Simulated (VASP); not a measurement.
# BN (P6_3mc) in VASP: single point with r2SCAN

Aim: the single point of BN with r2SCAN.

Everything below comes from runs of VASP 6.6.1. Logs are shortened: lines on timing, memory, paths and dates and some standing lists are left out, and cuts for length are marked.

**1. The cell of the first run**

The structure is hexagonal, space group P6_3mc (No. 186). Conventional cell: a = 2.541 Å, b = 2.541 Å, c = 4.203 Å, α = 90.00°, β = 90.00°, γ = 120.00°. Within 2.1 Å of B (site symmetry 3m) lie 4 N at 1.56 to 1.57 Å. N (site symmetry 3m) has 4 B at 1.56 to 1.57 Å within 2.1 Å.

**2. Single point, r2SCAN**

The input, POSCAR:

```
BN
1.0
    2.5409970000      0.0000000000      0.0000000000
   -1.2704980000      2.2005680000      0.0000000000
    0.0000000000      0.0000000000      4.2032910000
B N
2 2
Direct
    0.3333330000      0.6666670000      0.0007680000
    0.6666670000      0.3333330000      0.5007680000
    0.3333330000      0.6666670000      0.3752320000
    0.6666670000      0.3333330000      0.8752320000
```

The input, INCAR.step1:

```
  ALGO = Normal
  EDIFF = 1E-5
  ENCUT = 660
  GGA = PE
  GGA_COMPAT = False
  ISMEAR = -1
  LASPH = True
  LCHARG = False
  LREAL = False
  LWAVE = True
  NBANDS = 16
  NELM = 120
  PREC = Accurate
  SIGMA = 0.05
```

The input, INCAR.step2:

```
  ALGO = Normal
  EDIFF = 1E-6
  ENCUT = 660
  GGA_COMPAT = False
  ISIF = 2
  ISMEAR = -1
  ISTART = 1
  LASPH = True
  LCHARG = True
  LELF = True
  LMIXTAU = True
  LREAL = False
  LVHAR = True
  LWAVE = False
  METAGGA = R2SCAN
  NBANDS = 16
  NELM = 120
  PREC = Accurate
  SIGMA = 0.05
```

The input, KPOINTS:

```
k-points
0
Gamma
  11 11 6
```

Potentials or basis: VASP PAW PBE potentials, release 64 (B, N).

On the command line:

```
$ cat potpaw_PBE.64/B/POTCAR potpaw_PBE.64/N/POTCAR > POTCAR
$ cp INCAR.step1 INCAR
$ mpirun -np 1 vasp_std > vasp.out
$ cp INCAR.step2 INCAR
$ mpirun -np 1 vasp_std > vasp.out
```

OUTCAR:

```text
EDIFF = 1E-6
   ENCUT = 660
   ISIF = 2
   ISMEAR = -1
   ISTART = 1
   LASPH = True
   LREAL = False
   METAGGA = R2SCAN
   NELM = 120
   PREC = Accurate

 ion  position               nearest neighbor table
   1  0.333  0.667  0.001-   4 1.56   4 1.56   4 1.56   3 1.57
   2  0.667  0.333  0.501-   3 1.56   3 1.56   3 1.56   4 1.57
   3  0.333  0.667  0.375-   2 1.56   2 1.56   2 1.56   1 1.57
   4  0.667  0.333  0.875-   1 1.56   1 1.56   1 1.56   2 1.57

  LATTYP: Found a hexagonal cell.
 ALAT       =     2.5409970000
 C/A-ratio  =     1.6541896744

  Lattice vectors:

 A1 = (   2.5409970000,   0.0000000000,   0.0000000000)
 A2 = (  -1.2704980000,   2.2005680000,   0.0000000000)
 A3 = (   0.0000000000,   0.0000000000,   4.2032910000)

Analysis of symmetry for initial positions (statically):
=====================================================================
 Subroutine PRICEL returns:
 Original cell was already a primitive cell.

 Routine SETGRP: Setting up the symmetry group for a
 hexagonal supercell.

 Subroutine GETGRP returns: Found 12 space group operations
 (whereof  6 operations were pure point group operations)
 out of a pool of 24 trial point group operations.

The static configuration has the point symmetry C_3v.
 The point group associated with its full space group is C_6v.

Analysis of symmetry for dynamics (positions and initial velocities):
=====================================================================
 Subroutine PRICEL returns:
 Original cell was already a primitive cell.

 Routine SETGRP: Setting up the symmetry group for a
 hexagonal supercell.

 Subroutine GETGRP returns: Found 12 space group operations
 (whereof  6 operations were pure point group operations)
 out of a pool of 24 trial point group operations.

The dynamic configuration has the point symmetry C_3v.
 The point group associated with its full space group is C_6v.

 Subroutine INISYM returns: Found 12 space group operations
 (whereof  6 operations are pure point group operations),
 and found     1 'primitive' translations

----------------------------------------------------------------------------------------

                                     Primitive cell

  volume of cell :      23.5033

  direct lattice vectors                    reciprocal lattice vectors
     2.540997000  0.000000000  0.000000000     0.393546313  0.227213975  0.000000000
    -1.270498000  2.200568000  0.000000000     0.000000000  0.454428129  0.000000000
     0.000000000  0.000000000  4.203291000     0.000000000  0.000000000  0.237908820

  length of vectors
     2.540997000  2.540996791  4.203291000     0.454428092  0.454428129  0.237908820

  position of ions in fractional coordinates (direct lattice)
     0.333333000  0.666667000  0.000768000
     0.666667000  0.333333000  0.500768000
     0.333333000  0.666667000  0.375232000
     0.666667000  0.333333000  0.875232000

  ion indices of the primitive-cell ions
   primitive index   ion index
                 1           1
                 2           2
                 3           3
                 4           4

----------------------------------------------------------------------------------------

 KPOINTS: k-points

Automatic generation of k-mesh.
 Grid dimensions read from file:
 generate k-points for:   11   11    6

 Generating k-lattice:

  Cartesian coordinates                     Fractional coordinates (reciprocal lattice)
     0.035776938  0.020655816  0.000000000     0.090909091  0.000000000  0.000000000
     0.000000000  0.041311648  0.000000000     0.000000000  0.090909091  0.000000000
     0.000000000  0.000000000  0.039651470     0.000000000  0.000000000  0.166666667

  Length of vectors
     0.041311645  0.041311648  0.039651470

  Shift w.r.t. Gamma in fractional coordinates (k-lattice)
     0.000000000  0.000000000  0.000000000

 Subroutine IBZKPT returns following result:
 ===========================================

 Found     64 irreducible k-points:

 Following reciprocal coordinates:
            Coordinates               Weight
  0.000000  0.000000  0.000000      1.000000
  0.090909  0.000000  0.000000      6.000000
  0.181818 -0.000000  0.000000      6.000000
  0.272727  0.000000  0.000000      6.000000
  0.363636 -0.000000  0.000000      6.000000
  0.454545  0.000000  0.000000      6.000000
[... 16 lines left out ...]
  0.090909  0.090909  0.166667     12.000000
  0.181818  0.090909  0.166667     24.000000
 [... further k-points ...]
   k-points           NKPTS =     64   k-points in BZ     NKDIM =     64   number of bands    NBANDS=     16
   number of dos      NEDOS =    301   number of ions     NIONS =      4
   total plane-waves  NPLWV =  20736
   dimension x,y,z NGX =    24 NGY =   24 NGZ =   36
   dimension x,y,z NGXF=    48 NGYF=   48 NGZF=   72
   ions per type =               2   2
   NGX,Y,Z   is equivalent  to a cutoff of  15.70, 15.70, 14.24 a.u.
   NGXF,Y,Z  is equivalent  to a cutoff of  31.40, 31.40, 28.48 a.u.
 SYSTEM =  unknown system
   PREC   = accura    normal or accurate (medium, high low for compatibility)
   ISTART =      1    job   : 0-new  1-cont  2-samecut
   ICHARG =      0    charge: 1-file 2-atom 10-const
   ISPIN  =      1    spin polarized calculation?
   LNONCOLLINEAR =      F non collinear calculations
   LSORBIT =      F    spin-orbit coupling
   LASPH  =      T    aspherical Exc in radial PAW
   ENCUT  =  660.0 eV  48.51 Ry    6.96 a.u.   5.32  5.32  8.80*2*pi/ulx,y,z
   NELM   =    120;   NELMIN=  2; NELMDL=  0     # of ELM steps
   EDIFF  = 0.1E-05   stopping-criterion for ELM
   LREAL  =      F    real-space projection
   EDIFFG = 0.1E-04   stopping-criterion for IOM
   NSW    =      0    number of steps for IOM
   IBRION =     -1    ionic relax: 0-MD 1-quasi-New 2-CG
   NFREE  =      0    steps in history (QN), initial steepest desc. (CG)
   ISIF   =      2    stress and relaxation
   ISYM   =      2    0-nonsym 1-usesym 2-fastsym
   POTIM  = 0.5000    time-step for ionic-motion
   TEBEG  =    0.0;   TEEND  =   0.0 temperature during run
   PSTRESS=    0.0 pullay stress
   NELECT =      16.0000    total number of electrons
   NUPDOWN=      -1.0000    fix difference up-down
   EMIN   =  10.00;   EMAX   =-10.00  energy-range for DOS
   EFERMI =   0.00;   METHOD = LEGACY
   ISMEAR =    -1;   SIGMA  =   0.05  broadening in eV -4-tet -1-fermi 0-gaus
   EFERMI_NEDOS =   21; number of points for ismear=-14 and -15
   IALGO  =     38    algorithm
   IMIX   =      4    mixing-type and parameters
     AMIX     =   0.40;   BMIX     =  1.00
     AMIX_MAG =   1.60;   BMIX_MAG =  1.00
  volume/ion in A,a.u.               =       5.88        39.65
  Fermi-wavevector in a.u.,A,eV,Ry     =   1.440142  2.721474 28.218611  2.074009
  Thomas-Fermi vector in A             =   2.558919
   LORBIT       =      0    0 simple, 1 ext, 2 COOP (PROOUT), +10 PAW based schemes
   METAGGA = R2SCAN    functional components
   LHFCALC =     F    Hartree Fock is set to
   AEXX    =    0.0000 exact exchange contribution
   IVDW    =     0    specifies the selected vdW correction
   LEPSILON=     F    determine dielectric tensor
   LRPA    =     F    only Hartree local field effects (RPA)
 non-spin polarized calculation
  energy-cutoff  :      660.00
  volume of cell :       23.50
 maximum number of plane-waves:       922
 NGX is ok and might be reduce to    24

 number of electron      16.0000001 magnetization

 Free energy of the ion-electron system (eV)
  ---------------------------------------------------
  ext. energy  EPLUGINS =         0.00000000
  ---------------------------------------------------
  free energy    TOTEN  =       -38.27148451 eV

  energy without entropy =      -38.27148451  energy(sigma->0) =      -38.27148451

 E-fermi :   8.4933     XC(G=0): -13.6632

 val. band max:        7.4715178003   @ k =   0.0000   0.0000   0.0000
 cond. band min:      13.3504992866   @ k =   0.3636   0.2727   0.0000
 fundamental gap:      5.8789814863
 Fermi energy:         8.4933153578

 k-point     1 :       0.0000    0.0000    0.0000
  band No.  band energies     occupation
      1     -14.0640      2.00000
      2      -9.8088      2.00000
      3      -3.8973      2.00000
      4       5.2528      2.00000
      5       5.2529      2.00000
      6       7.1900      2.00000
[... 8 lines left out ...]
     15      20.2641      0.00000
     16      24.9586      0.00000

 k-point     2 :       0.0909    0.0000    0.0000
  band No.  band energies     occupation
      1     -13.8770      2.00000
      2      -9.6662      2.00000
      3      -3.7117      2.00000
      4       4.3984      2.00000
      5       4.9058      2.00000
      6       6.7582      2.00000
[... 8 lines left out ...]
     15      20.8252      0.00000
     16      24.6285      0.00000

 k-point     3 :       0.1818   -0.0000    0.0000
  band No.  band energies     occupation
      1     -13.3240      2.00000
      2      -9.2632      2.00000
      3      -3.1639      2.00000
      4       2.4136      2.00000
      5       4.1210      2.00000
      6       5.0489      2.00000
[... 8 lines left out ...]
     15      22.2554      0.00000
     16      23.7427      0.00000

 k-point     4 :       0.2727    0.0000    0.0000
  band No.  band energies     occupation
      1     -12.4334      2.00000
      2      -8.7008      2.00000
      3      -2.2873      2.00000
      4       0.1780      2.00000
      5       2.9896      2.00000
      6       3.2898      2.00000
[... 8 lines left out ...]
     15      24.0379      0.00000
     16      24.3390      0.00000
[... 324 lines left out ...]
 k-point    22 :       0.4545    0.0000    0.1667
  band No.  band energies     occupation
      1     -10.0066      2.00000
      2      -8.4739      2.00000
      3      -2.7831      2.00000
      4      -1.0444      2.00000
      5       0.8419      2.00000
      6       2.4571      2.00000
[... 8 lines left out ...]
     15      25.9625      0.00000
     16      26.0608      0.00000

 k-point    23 :       0.0909    0.0909    0.1667
  band No.  band energies     occupation
      1     -13.3371      2.00000
      2      -9.9231      2.00000
      3      -2.5327      2.00000
      4       3.3172      2.00000
      5       4.1645      2.00000
      6       5.2869      2.00000
[... 8 lines left out ...]
     15      21.8368      0.00000
     16      23.9968      0.00000

 k-point    24 :       0.1818    0.0909    0.1667
  band No.  band energies     occupation
      1     -12.6190      2.00000
      2      -9.3792      2.00000
      3      -1.9448      2.00000
      4       1.4605      2.00000
      5       2.8359      2.00000
      6       3.9075      2.00000
[... 8 lines left out ...]
     15      23.2747      0.00000
     16      23.9902      0.00000

 [... further k-points ...]

------------------------ aborting loop because EDIFF is reached ----------------------------------------

  FORCE on cell =-STRESS in cart. coord.  units (eV):
  Direction    XX          YY          ZZ          XY          YZ          ZX
  --------------------------------------------------------------------------------------
  -------------------------------------------------------------------------------------
  Total        0.3745947      0.3745947      0.3621367      0.0000001     -0.0000000     -0.0000000
  in kB       25.5354657     25.5354668     24.6862269      0.0000058     -0.0000000     -0.0000000
  external PRESSURE =      25.2523865 kB  Pullay stress =       0.0000000 kB

 VOLUME and BASIS-vectors are now :
 -----------------------------------------------------------------------------
  energy-cutoff  :      660.00
  volume of cell :       23.50
      direct lattice vectors                 reciprocal lattice vectors
     2.540997000  0.000000000  0.000000000     0.393546313  0.227213975  0.000000000
    -1.270498000  2.200568000  0.000000000     0.000000000  0.454428129  0.000000000
     0.000000000  0.000000000  4.203291000     0.000000000  0.000000000  0.237908820

 POSITION                                       TOTAL-FORCE (eV/Angst)
 -----------------------------------------------------------------------------------
     -0.00000      1.46705      0.00323         0.000000      0.000000     -0.007701
      1.27050      0.73352      2.10487        -0.000000      0.000000     -0.007701
     -0.00000      1.46705      1.57721         0.000000      0.000000      0.007701
      1.27050      0.73352      3.67885        -0.000000      0.000000      0.007701
 -----------------------------------------------------------------------------------
    total drift:                               -0.000798      0.000461      0.000437

  FREE ENERGIE OF THE ION-ELECTRON SYSTEM (eV)
  ---------------------------------------------------
  free  energy   TOTEN  =       -38.2714845092 eV

  energy  without entropy=      -38.2714845092  energy(sigma->0) =      -38.27148451
```

Wall time 1.9 min (1 thread of Intel Xeon 8481C, shared host); peak memory 0.17 GiB.

What came out:

* Free energy: -38.2715 eV
* Pressure: 2.5 GPa
* Largest force: 0.008 eV/Å
* Band gap on the k mesh: 5.88 eV (least direct gap 8.99 eV)

Forces on the atoms (eV/Å):
```
B    0.000  0.000 -0.008
B    0.000  0.000 -0.008
N    0.000  0.000  0.008
N    0.000  0.000  0.008
```

Caveat: the PAW data sets were made with another functional, which shifts forces and pressure a little.
